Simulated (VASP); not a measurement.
Wanted: the native input for a VASP 6.6.1 run.

| Property | Result |
| --- | --- |
| Task | single point |
| Functional | LDA |
| Potentials or basis | VASP PAW LDA potentials, release 64 (Mg_sv, O) |
| Cutoff | 840 eV |
| k mesh | 6 × 6 × 6 |
| Occupations | gaussian, width 0.05 eV |
| Spin | no spin polarisation |
| Dipole correction | no |
| Further INCAR settings | ALGO = Normal; EDIFF = 1e-06; NBANDS = 42 |

The structure of MgO lies in POSCAR:

```
MgO
1.0
    4.1607146133      0.0000000000      0.0000000000
    0.0000000000     -4.1607146133      0.0000000000
    0.0000000000      0.0000000000     -4.1607146133
Mg O
4 4
Direct
    0.0000000000      1.0000000000      1.0999828247
    0.5000000000      0.5000000000      1.0000000000
    0.5000000000      1.0000000000      0.5000000000
    0.0000000000      0.5000000000      0.5000000000
    0.5000000000      0.0000000000      0.0000000000
    0.0000000000      0.5000000000      0.0000000000
    0.0000000000      0.0000000000      0.5000000000
    0.5000000000      0.5000000000      0.5000000000
```

This cell differs from its parent crystal: atom 1 (Mg) moved by +0.000 Å along [1 1 0] and -0.416 Å along [0 0 1].

One way to write it, as run:

INCAR

```
PREC = Accurate
ENCUT = 840
EDIFF = 1E-6
ISMEAR = 0
SIGMA = 0.05
LREAL = F
LASPH = T
NELM = 120
ALGO = Normal
ISIF = 2
LWAVE = F
LCHARG = F
NBANDS = 42
GGA_COMPAT = F
```

KPOINTS

```
regular mesh
0
Gamma
  6 6 6
```

Potentials or basis: VASP PAW LDA potentials, release 64 (Mg_sv, O).

Launch:

```sh
$ cat potpaw_LDA.64/Mg_sv/POTCAR potpaw_LDA.64/O/POTCAR > POTCAR
$ mpirun -np 1 vasp_std > vasp.out
```

Results of the run:

```
Pressure               : 7.5 GPa
Largest force          : 8.222 eV/Å
Band gap on the k mesh : 4.99 eV
```

Caveat: the cell differs from its parent crystal (atom 1 (Mg) moved by +0.000 Å along [1 1 0] and -0.416 Å along [0 0 1]); the stress differs along the axes, from 1 to 21 GPa; forces of over 1 eV/Å act on the atoms, so gaps and moduli don't describe the material at rest.

Wall time 2.7 min on 1 thread of Intel(R) Xeon(R) Platinum 8259CL CPU @ 2.50GHz (Skylake/Cascade Lake) (shared host), peak memory 0.3 GiB.
